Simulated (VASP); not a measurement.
# BN (P1) in VASP: single point with PBEsol

Aim: the single point of BN with PBEsol.

All numbers are computed with VASP 6.6.1; they aren't measurements. Logs are shortened: lines on timing, memory, paths and dates and some standing lists are left out, and cuts for length are marked.

## Step 1: The cell of the first run

The typed cell holds 2 atoms: a = 2.508 Å, b = 2.508 Å, c = 3.274 Å, α = 101.11°, β = 101.11°, γ = 119.81°.

## Step 2: Single point, PBEsol

INCAR

```
SYSTEM = BN
PREC = Accurate
ENCUT = 600
EDIFF = 1E-6
ISMEAR = 0
SIGMA = 0.01
LREAL = .FALSE.
LASPH = .TRUE.
NELM = 120
ALGO = Normal
ISIF = 2
LWAVE = .FALSE.
LCHARG = .FALSE.
GGA = PS
NBANDS = 11
GGA_COMPAT = .FALSE.
```

KPOINTS

```
regular mesh
0
G
  7 7 5
  0 0 0
```

POSCAR

```
BN
1.0
    2.5080409200      0.0000000000      0.0000000000
   -1.2467107600      2.1762310400      0.0000000000
   -0.6306650800     -1.0881155200      3.0225400000
B N
1 1
Direct
    0.9796430000      0.9834990000      0.0018060000
    0.6685060000      0.3323850000      0.9849990000
```

Potentials or basis: VASP PAW PBE potentials, release 64 (B, N).

Command:

```
$ cat potpaw_PBE.64/B/POTCAR potpaw_PBE.64/N/POTCAR > POTCAR
$ mpirun -np 1 vasp_std > vasp.out
```

OUTCAR:

```text
SYSTEM = BN
   PREC = Accurate
   ENCUT = 600
   EDIFF = 1E-6
   ISMEAR = 0
   LREAL = .FALSE.
   LASPH = .TRUE.
   NELM = 120
   ISIF = 2
   GGA = PS

 ion  position               nearest neighbor table
   1  0.980  0.983  0.002-   2 1.40   2 1.43   2 1.52
   2  0.669  0.332  0.985-   1 1.40   1 1.43   1 1.52

  LATTYP: Found a face centered orthorhombic cell.
 ALAT       =     2.5153399993
 B/A-ratio  =     1.7253460737
 C/A-ratio  =     2.4032854412

  Lattice vectors:

 A1 = (  -1.8773758400,   1.0881155200,   3.0225400000)
 A2 = (   0.6306650800,   1.0881155200,   3.0225400000)
 A3 = (  -1.2467107600,   2.1762310400,   0.0000000000)

Analysis of symmetry for initial positions (statically):
=====================================================================
 Subroutine PRICEL returns:
 Original cell was already a primitive cell.

 Routine SETGRP: Setting up the symmetry group for a
 face centered orthorhombic supercell.

 Subroutine GETGRP returns: Found  1 space group operations
 (whereof  1 operations were pure point group operations)
 out of a pool of  8 trial point group operations.

The static configuration has the point symmetry C_1 .

Analysis of symmetry for dynamics (positions and initial velocities):
=====================================================================
 Subroutine PRICEL returns:
 Original cell was already a primitive cell.

 Routine SETGRP: Setting up the symmetry group for a
 face centered orthorhombic supercell.

 Subroutine GETGRP returns: Found  1 space group operations
 (whereof  1 operations were pure point group operations)
 out of a pool of  8 trial point group operations.

The dynamic configuration has the point symmetry C_1 .

 Subroutine INISYM returns: Found  1 space group operations
 (whereof  1 operations are pure point group operations),
 and found     1 'primitive' translations

----------------------------------------------------------------------------------------

                                     Primitive cell

  volume of cell :      16.4973

  direct lattice vectors                    reciprocal lattice vectors
     2.508040920  0.000000000  0.000000000     0.398717578  0.228415772  0.165423783
    -1.246710760  2.176231040  0.000000000     0.000000000  0.459510034  0.165423783
    -0.630665080 -1.088115520  3.022540000     0.000000000  0.000000000  0.330847565

  length of vectors
     2.508040920  2.508040920  3.273756539     0.488379463  0.488379463  0.330847565

  position of ions in fractional coordinates (direct lattice)
[... 110 lines left out ...]
   TEBEG  =    0.0;   TEEND  =   0.0 temperature during run
   PSTRESS=    0.0 pullay stress
   NELECT =       8.0000    total number of electrons
   NUPDOWN=      -1.0000    fix difference up-down
   EMIN   =  10.00;   EMAX   =-10.00  energy-range for DOS
   EFERMI =   0.00;   METHOD = LEGACY
   ISMEAR =     0;   SIGMA  =   0.01  broadening in eV -4-tet -1-fermi 0-gaus
   EFERMI_NEDOS =   21; number of points for ismear=-14 and -15
   IALGO  =     38    algorithm
   IMIX   =      4    mixing-type and parameters
     AMIX     =   0.40;   BMIX     =  1.00
     AMIX_MAG =   1.60;   BMIX_MAG =  1.00
  volume/ion in A,a.u.               =       8.25        55.66
  Fermi-wavevector in a.u.,A,eV,Ry     =   1.286178  2.430523 22.507475  1.654253
  Thomas-Fermi vector in A             =   2.418268
   LORBIT       =      0    0 simple, 1 ext, 2 COOP (PROOUT), +10 PAW based schemes
   GGA     = PS    functional components
   LHFCALC =     F    Hartree Fock is set to
   AEXX    =    0.0000 exact exchange contribution
   IVDW    =     0    specifies the selected vdW correction
   LEPSILON=     F    determine dielectric tensor
   LRPA    =     F    only Hartree local field effects (RPA)
 non-spin polarized calculation
 Gauss-broadening in eV      SIGMA  =   0.01
  energy-cutoff  :      600.00
  volume of cell :       16.50
 maximum number of plane-waves:       562
   NGX =  9   NGY =  9   NGZ = 13

 number of electron       8.0000000 magnetization

 Free energy of the ion-electron system (eV)
  ---------------------------------------------------
  ext. energy  EPLUGINS =         0.00000000
  ---------------------------------------------------
  free energy    TOTEN  =       -18.14070889 eV

  energy without entropy =      -18.14070889  energy(sigma->0) =      -18.14070889

 E-fermi :   3.3617     XC(G=0): -10.9174

 val. band max:        3.2272909382   @ k =   0.4286   0.4286   0.0000
 cond. band min:       6.2861677667   @ k =  -0.4286  -0.4286   0.4000
 fundamental gap:      3.0588768285
 Fermi energy:         3.3616510120

 k-point     1 :       0.0000    0.0000    0.0000
  band No.  band energies     occupation
      1     -14.9148      2.00000
      2      -0.4771      2.00000
      3       0.8858      2.00000
      4       2.5023      2.00000
      5       8.6143      0.00000
      6      13.4808      0.00000
      7      15.5680      0.00000
      8      16.1994      0.00000
      9      18.1593      0.00000
     10      28.3950      0.00000
     11      30.3673      0.00000
[... 309 lines left out ...]
 k-point    24 :      -0.2857    0.4286   -0.0000
  band No.  band energies     occupation
      1     -12.4297      2.00000
      2      -4.5408      2.00000
      3      -1.4319      2.00000
      4       2.2723      2.00000
      5       9.9853      0.00000
      6      12.7304      0.00000
      7      15.9076      0.00000
      8      18.6737      0.00000
      9      20.4374      0.00000
     10      23.4649      0.00000
     11      27.8490      0.00000

 [... further k-points ...]

------------------------ aborting loop because EDIFF is reached ----------------------------------------

  FORCE on cell =-STRESS in cart. coord.  units (eV):
  Direction    XX          YY          ZZ          XY          YZ          ZX
  --------------------------------------------------------------------------------------
  -------------------------------------------------------------------------------------
  Total       -0.6316333      0.6587348      0.4971975     -0.5410016      0.1222439      0.0567627
  in kB      -61.3428504     63.9748836     48.2867344    -52.5408923     11.8720614      5.5126701
  external PRESSURE =      16.9729225 kB  Pullay stress =       0.0000000 kB

 VOLUME and BASIS-vectors are now :
 -----------------------------------------------------------------------------
  energy-cutoff  :      600.00
  volume of cell :       16.50
      direct lattice vectors                 reciprocal lattice vectors
     2.508040920  0.000000000  0.000000000     0.398717578  0.228415772  0.165423783
    -1.246710760  2.176231040  0.000000000     0.000000000  0.459510034  0.165423783
    -0.630665080 -1.088115520  3.022540000     0.000000000  0.000000000  0.330847565

 POSITION                                       TOTAL-FORCE (eV/Angst)
 -----------------------------------------------------------------------------------
      1.22971      2.13836      0.00546         1.670513      2.096100     -0.583513
      0.64105     -0.34845      2.97720        -1.670513     -2.096100      0.583513
 -----------------------------------------------------------------------------------
    total drift:                               -0.000383     -0.000186     -0.000301

  FREE ENERGIE OF THE ION-ELECTRON SYSTEM (eV)
  ---------------------------------------------------
  free  energy   TOTEN  =       -18.1407088941 eV

  energy  without entropy=      -18.1407088941  energy(sigma->0) =      -18.14070889
```

Run time: 16 s. Hardware: 1 thread of AMD EPYC 7R13 (Zen 3), shared host; peak memory 0.11 GiB.

What came out:

```yaml
Free_energy: -18.1407 eV
Pressure: 1.7 GPa
Largest_force: 2.743 eV/Å
Band_gap_on_the_k_mesh: 3.06 eV (least direct gap 4.77 eV)
```

Forces in eV/Å, atoms in the order of the input:
```
B    1.671  2.096 -0.584
N   -1.671 -2.096  0.584
```

Stress tensor (GPa, compression positive):
```
-6.13 -5.25  0.55
-5.25  6.40  1.19
 0.55  1.19  4.83
```

Levels at points of the mesh, in eV from the valence-band top:
```csv
k point,band 1,band 2,band 3,band 4,band 5,band 6,band 7,band 8,band 9
"(0.00, 0.00, 0.00)",-18.14,-3.70,-2.34,-0.73,5.39,10.25,12.34,12.97,14.93
```

Caveat: the k points lie up to 0.44 Å⁻¹ apart; the PAW data sets were made with another functional, which shifts forces and pressure a little. A k mesh can miss the band edges.
